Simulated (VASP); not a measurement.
# Tb (Im-3m) in VASP: single point with PBE

Aim: the single point of Tb with PBE.

Everything below comes from runs of VASP 6.6.1. Logs are shortened: lines on timing, memory, paths and dates and some standing lists are left out, and cuts for length are marked.

## Step 1: The cell of the first run

The structure is cubic, space group Im-3m (No. 229). The conventional cell has a = 4.083 Å, b = 4.083 Å, c = 4.083 Å, α = 90.00°, β = 90.00°, γ = 90.00°. Tb (site symmetry m-3m) has 14 Tb at 3.54 to 4.08 Å within 4.6 Å.

This isn't the form of Tb at room conditions, which is hcp.

## Step 2: Single point, PBE, collinear spin, ferromagnetic start (34.05 Å³/atom)

INCAR reads:

```
  PREC = Accurate
  ENCUT = 520
  EDIFF = 1E-6
  ISMEAR = -1
  SIGMA = 0.08
  LREAL = F
  LASPH = T
  NELM = 150
  ALGO = Normal
  ISIF = 2
  LWAVE = F
  LCHARG = F
  ISPIN = 2
  MAGMOM = 6
  LORBIT = 11
  LMAXMIX = 6
  GGA = PE
  NBANDS = 20
```

KPOINTS reads:

```
regular mesh
0
Gamma
  13 13 13
```

POSCAR reads:

```
Tb
1.0
   -2.0417452358      2.0417452358      2.0417452358
    2.0417452358     -2.0417452358      2.0417452358
    2.0417452358      2.0417452358     -2.0417452358
Tb
1
Direct
    0.0000000000      0.0000000000      0.0000000000
```

Potentials or basis: VASP PAW PBE potentials, release 64 (Tb).

Started as:

```bash
$ cat potpaw_PBE.64/Tb/POTCAR > POTCAR
$ mpirun -np 1 vasp_std > vasp.out
```

OUTCAR:

```text
PREC = Accurate
   ENCUT = 520
   EDIFF = 1E-6
   ISMEAR = -1
   LREAL = F
   LASPH = T
   NELM = 150
   ISIF = 2
   ISPIN = 2
   LORBIT = 11
   GGA = PE

 ion  position               nearest neighbor table
   1  0.000  0.000  0.000-

  LATTYP: Found a body centered cubic cell.
 ALAT       =     4.0834904716

  Lattice vectors:

 A1 = (  -2.0417452358,   2.0417452358,   2.0417452358)
 A2 = (   2.0417452358,  -2.0417452358,   2.0417452358)
 A3 = (   2.0417452358,   2.0417452358,  -2.0417452358)

Analysis of symmetry for initial positions (statically):
=====================================================================
 Subroutine PRICEL returns:
 Original cell was already a primitive cell.

 Routine SETGRP: Setting up the symmetry group for a
 body centered cubic supercell.

 Subroutine GETGRP returns: Found 48 space group operations
 (whereof 48 operations were pure point group operations)
 out of a pool of 48 trial point group operations.

The static configuration has the point symmetry O_h .

Analysis of symmetry for dynamics (positions and initial velocities):
=====================================================================
 Subroutine PRICEL returns:
 Original cell was already a primitive cell.

 Routine SETGRP: Setting up the symmetry group for a
 body centered cubic supercell.

 Subroutine GETGRP returns: Found 48 space group operations
 (whereof 48 operations were pure point group operations)
 out of a pool of 48 trial point group operations.

The dynamic configuration has the point symmetry O_h .

Analysis of structural, dynamic, and magnetic symmetry:
=====================================================================
 Subroutine PRICEL returns:
 Original cell was already a primitive cell.

 Routine SETGRP: Setting up the symmetry group for a
 body centered cubic supercell.

 Subroutine GETGRP returns: Found 48 space group operations
 (whereof 48 operations were pure point group operations)
 out of a pool of 48 trial point group operations.

The overall configuration has the point symmetry O_h .

 Subroutine INISYM returns: Found 48 space group operations
 (whereof 48 operations are pure point group operations),
 and found     1 'primitive' translations

----------------------------------------------------------------------------------------

                                     Primitive cell

  volume of cell :      34.0459

  direct lattice vectors                    reciprocal lattice vectors
    -2.041745236  2.041745236  2.041745236     0.000000000  0.244888535  0.244888535
     2.041745236 -2.041745236  2.041745236     0.244888535  0.000000000  0.244888535
     2.041745236  2.041745236 -2.041745236     0.244888535  0.244888535  0.000000000

  length of vectors
     3.536406485  3.536406485  3.536406485     0.346324688  0.346324688  0.346324688

  position of ions in fractional coordinates (direct lattice)
     0.000000000  0.000000000  0.000000000

  ion indices of the primitive-cell ions
   primitive index   ion index
                 1           1

----------------------------------------------------------------------------------------

 KPOINTS: regular mesh

Automatic generation of k-mesh.
 Grid dimensions read from file:
 generate k-points for:   13   13   13

 Generating k-lattice:

  Cartesian coordinates                     Fractional coordinates (reciprocal lattice)
     0.000000000  0.018837580  0.018837580     0.076923077  0.000000000  0.000000000
     0.018837580  0.000000000  0.018837580     0.000000000  0.076923077  0.000000000
     0.018837580  0.018837580  0.000000000     0.000000000  0.000000000  0.076923077

  Length of vectors
     0.026640361  0.026640361  0.026640361

  Shift w.r.t. Gamma in fractional coordinates (k-lattice)
     0.000000000  0.000000000  0.000000000

 Subroutine IBZKPT returns following result:
 ===========================================

 Found     84 irreducible k-points:

 Following reciprocal coordinates:
            Coordinates               Weight
  0.000000  0.000000  0.000000      1.000000
  0.076923  0.000000  0.000000     12.000000
  0.153846  0.000000  0.000000     12.000000
  0.230769  0.000000  0.000000     12.000000
  0.307692  0.000000  0.000000     12.000000
  0.384615  0.000000  0.000000     12.000000
[... 16 lines left out ...]
  0.153846  0.076923  0.076923     24.000000
  0.230769  0.076923  0.076923     24.000000
 [... further k-points ...]
   k-points           NKPTS =     84   k-points in BZ     NKDIM =     84   number of bands    NBANDS=     20
   number of dos      NEDOS =    301   number of ions     NIONS =      1
   total plane-waves  NPLWV =  21952
   dimension x,y,z NGX =    28 NGY =   28 NGZ =   28
   dimension x,y,z NGXF=    56 NGYF=   56 NGZF=   56
   ions per type =               1
   NGX,Y,Z   is equivalent  to a cutoff of  13.16, 13.16, 13.16 a.u.
   NGXF,Y,Z  is equivalent  to a cutoff of  26.33, 26.33, 26.33 a.u.
 SYSTEM =  unknown system
   PREC   = accura    normal or accurate (medium, high low for compatibility)
   ISTART =      0    job   : 0-new  1-cont  2-samecut
   ICHARG =      2    charge: 1-file 2-atom 10-const
   ISPIN  =      2    spin polarized calculation?
   LNONCOLLINEAR =      F non collinear calculations
   LSORBIT =      F    spin-orbit coupling
   LASPH  =      T    aspherical Exc in radial PAW
   ENCUT  =  520.0 eV  38.22 Ry    6.18 a.u.   6.58  6.58  6.58*2*pi/ulx,y,z
   NELM   =    150;   NELMIN=  2; NELMDL= -5     # of ELM steps
   EDIFF  = 0.1E-05   stopping-criterion for ELM
   LREAL  =      F    real-space projection
[... 7 lines left out ...]
   TEBEG  =    0.0;   TEEND  =   0.0 temperature during run
   PSTRESS=    0.0 pullay stress
   NELECT =      19.0000    total number of electrons
   NUPDOWN=      -1.0000    fix difference up-down
   EMIN   =  10.00;   EMAX   =-10.00  energy-range for DOS
   EFERMI =   0.00;   METHOD = LEGACY
   ISMEAR =    -1;   SIGMA  =   0.08  broadening in eV -4-tet -1-fermi 0-gaus
   EFERMI_NEDOS =   21; number of points for ismear=-14 and -15
   IALGO  =     38    algorithm
   IMIX   =      4    mixing-type and parameters
     AMIX     =   0.40;   BMIX     =  1.00
     AMIX_MAG =   1.60;   BMIX_MAG =  1.00
  volume/ion in A,a.u.               =      34.05       229.75
  Fermi-wavevector in a.u.,A,eV,Ry     =   1.347838  2.547045 24.717273  1.816668
  Thomas-Fermi vector in A             =   2.475556
   LORBIT       =     11    0 simple, 1 ext, 2 COOP (PROOUT), +10 PAW based schemes
   GGA     = PE    functional components
   LHFCALC =     F    Hartree Fock is set to
   AEXX    =    0.0000 exact exchange contribution
   IVDW    =     0    specifies the selected vdW correction
   LEPSILON=     F    determine dielectric tensor
   LRPA    =     F    only Hartree local field effects (RPA)
 spin polarized calculation
  energy-cutoff  :      520.00
  volume of cell :       34.05
 maximum number of plane-waves:       947
   NGX = 13   NGY = 13   NGZ = 13

 number of electron      19.0000016 magnetization       5.9007784

 Free energy of the ion-electron system (eV)
  ---------------------------------------------------
  ext. energy  EPLUGINS =         0.00000000
  ---------------------------------------------------
  free energy    TOTEN  =        -9.51784602 eV

  energy without entropy =       -9.35965974  energy(sigma->0) =       -9.43875288

 E-fermi :   2.7295     XC(G=0):  -9.8214

 val. band max:        2.7293292546   @ k =   0.3077   0.0000   0.0000
 cond. band min:       2.7298739655   @ k =  -0.2308   0.3077   0.0769
 fundamental gap:      0.0005447108
 Fermi energy:         2.7294984235

 spin component 1

 k-point     1 :       0.0000    0.0000    0.0000
  band No.  band energies     occupation
      1     -43.4537      1.00000
      2     -19.7939      1.00000
      3     -19.7939      1.00000
      4     -19.7939      1.00000
      5      -2.2419      1.00000
      6      -1.3331      1.00000
[... 12 lines left out ...]
     19      13.2744      0.00000
     20      13.2744      0.00000

 k-point     2 :       0.0769    0.0000    0.0000
  band No.  band energies     occupation
      1     -43.4508      1.00000
      2     -19.8300      1.00000
      3     -19.8052      1.00000
      4     -19.7941      1.00000
      5      -2.0799      1.00000
      6      -1.3376      1.00000
[... 12 lines left out ...]
     19      13.5702      0.00000
     20      13.7225      0.00000

 k-point     3 :       0.1538    0.0000    0.0000
  band No.  band energies     occupation
      1     -43.4427      1.00000
      2     -19.9284      1.00000
      3     -19.8363      1.00000
      4     -19.7945      1.00000
      5      -1.6190      1.00000
      6      -1.3501      1.00000
[... 12 lines left out ...]
     19      14.4029      0.00000
     20      14.6228      0.00000

 k-point     4 :       0.2308    0.0000    0.0000
  band No.  band energies     occupation
      1     -43.4313      1.00000
      2     -20.0635      1.00000
      3     -19.8797      1.00000
      4     -19.7951      1.00000
      5      -1.3669      1.00000
      6      -1.3541      1.00000
[... 429 lines left out ...]
 k-point    23 :       0.1538    0.0769    0.0769
  band No.  band energies     occupation
      1     -43.4277      1.00000
      2     -20.1088      1.00000
      3     -19.8652      1.00000
      4     -19.8224      1.00000
      5      -1.3794      1.00000
      6      -1.3523      1.00000
[... 12 lines left out ...]
     19      14.3392      0.00000
     20      14.7943      0.00000

 k-point    24 :       0.2308    0.0769    0.0769
  band No.  band energies     occupation
      1     -43.4168      1.00000
      2     -20.2165      1.00000
      3     -19.9232      1.00000
      4     -19.8256      1.00000
      5      -1.3942      1.00000
      6      -1.3668      1.00000
[... 12 lines left out ...]
     19      12.9288      0.00000
     20      15.0544      0.00000

 [... further k-points ...]

 spin component 2

 k-point     1 :       0.0000    0.0000    0.0000
  band No.  band energies     occupation
      1     -40.8960      1.00000
      2     -17.9063      1.00000
      3     -17.9063      1.00000
      4     -17.9063      1.00000
      5      -1.8532      1.00000
      6       2.6430      0.74665
[... 12 lines left out ...]
     19      13.6271      0.00000
     20      13.6271      0.00000

 k-point     2 :       0.0769    0.0000    0.0000
  band No.  band energies     occupation
      1     -40.8924      1.00000
      2     -17.9502      1.00000
      3     -17.9196      1.00000
      4     -17.9066      1.00000
      5      -1.6846      1.00000
      6       2.6387      0.75683
[... 12 lines left out ...]
     19      13.9297      0.00000
     20      14.1270      0.00000

 k-point     3 :       0.1538    0.0000    0.0000
  band No.  band energies     occupation
      1     -40.8825      1.00000
      2     -18.0695      1.00000
      3     -17.9562      1.00000
      4     -17.9074      1.00000
      5      -1.2066      1.00000
      6       2.6267      0.78336
[... 12 lines left out ...]
     19      14.7797      0.00000
     20      15.1776      0.00000

 k-point     4 :       0.2308    0.0000    0.0000
  band No.  band energies     occupation
      1     -40.8684      1.00000
      2     -18.2322      1.00000
      3     -18.0072      1.00000
      4     -17.9085      1.00000
      5      -0.5084      1.00000
      6       2.6137      0.80964
[... 429 lines left out ...]
 k-point    23 :       0.1538    0.0769    0.0769
  band No.  band energies     occupation
      1     -40.8639      1.00000
      2     -18.2856      1.00000
      3     -17.9913      1.00000
      4     -17.9410      1.00000
      5      -0.2264      1.00000
      6       2.6221      0.79289
[... 12 lines left out ...]
     19      15.0629      0.00000
     20      15.2194      0.00000

 k-point    24 :       0.2308    0.0769    0.0769
  band No.  band energies     occupation
      1     -40.8504      1.00000
      2     -18.4144      1.00000
      3     -18.0599      1.00000
      4     -17.9454      1.00000
      5       0.5318      1.00000
      6       2.6289      0.77855
[... 12 lines left out ...]
     19      13.5895      0.00000
     20      15.8359      0.00000

 [... further k-points ...]
[... 5 lines left out ...]
  --------------------------------------------------------------------------------------
  -------------------------------------------------------------------------------------
  Total       -0.1805754     -0.1805754     -0.1805754      0.0000000      0.0000000     -0.0000000
  in kB       -8.4977629     -8.4977629     -8.4977629      0.0000000      0.0000000     -0.0000000
  external PRESSURE =      -8.4977629 kB  Pullay stress =       0.0000000 kB

 VOLUME and BASIS-vectors are now :
 -----------------------------------------------------------------------------
  energy-cutoff  :      520.00
  volume of cell :       34.05
      direct lattice vectors                 reciprocal lattice vectors
    -2.041745236  2.041745236  2.041745236     0.000000000  0.244888535  0.244888535
     2.041745236 -2.041745236  2.041745236     0.244888535  0.000000000  0.244888535
     2.041745236  2.041745236 -2.041745236     0.244888535  0.244888535  0.000000000

 POSITION                                       TOTAL-FORCE (eV/Angst)
 -----------------------------------------------------------------------------------
      0.00000      0.00000      0.00000         0.000000     -0.000000      0.000000
 -----------------------------------------------------------------------------------
    total drift:                                0.000000     -0.000000     -0.000000

  FREE ENERGIE OF THE ION-ELECTRON SYSTEM (eV)
  ---------------------------------------------------
  free  energy   TOTEN  =        -9.5178460212 eV

  energy  without entropy=       -9.3596597418  energy(sigma->0) =       -9.43875288

 total charge

# of ion       s       p       d       f       tot
--------------------------------------------------
    1        2.082   5.604   0.458   8.163  16.308

 magnetization (x)

# of ion       s       p       d       f       tot
--------------------------------------------------
    1       -0.000  -0.046   0.082   5.631   5.667
```

Wall time 2.7 min (1 thread of Intel Xeon 6975P-C (Granite Rapids), shared host); peak memory 0.25 GiB.

Results:

- Free energy: -9.5178 eV
- Pressure: -0.8 GPa
- Net moment: 5.90 μB per cell
- Site moments: Tb +5.67 μB
- Valence electrons inside the program's atomic spheres: Tb 16.31

Levels at points of the mesh, in eV from the Fermi level:
Spin up:
| k point | band 9 | band 10 | band 11 | band 12 | band 13 | band 14 | band 15 | band 16 |
| --- | --- | --- | --- | --- | --- | --- | --- | --- |
| (0.00, 0.00, 0.00) | -3.99 | -3.80 | -3.80 | -3.80 | 1.68 | 1.68 | 1.68 | 3.73 |
Spin down:
| k point | band 3 | band 4 | band 5 | band 6 | band 7 | band 8 | band 9 | band 10 |
| --- | --- | --- | --- | --- | --- | --- | --- | --- |
| (0.00, 0.00, 0.00) | -20.64 | -20.64 | -4.58 | -0.09 | -0.09 | -0.09 | 0.69 | 0.69 |

Caveat: the magnetic or orbital state may not be the lowest; spin-orbit coupling is left out, which moves the levels of the heavy elements; semilocal functionals describe open f shells poorly, which spoils levels, moments and volumes.
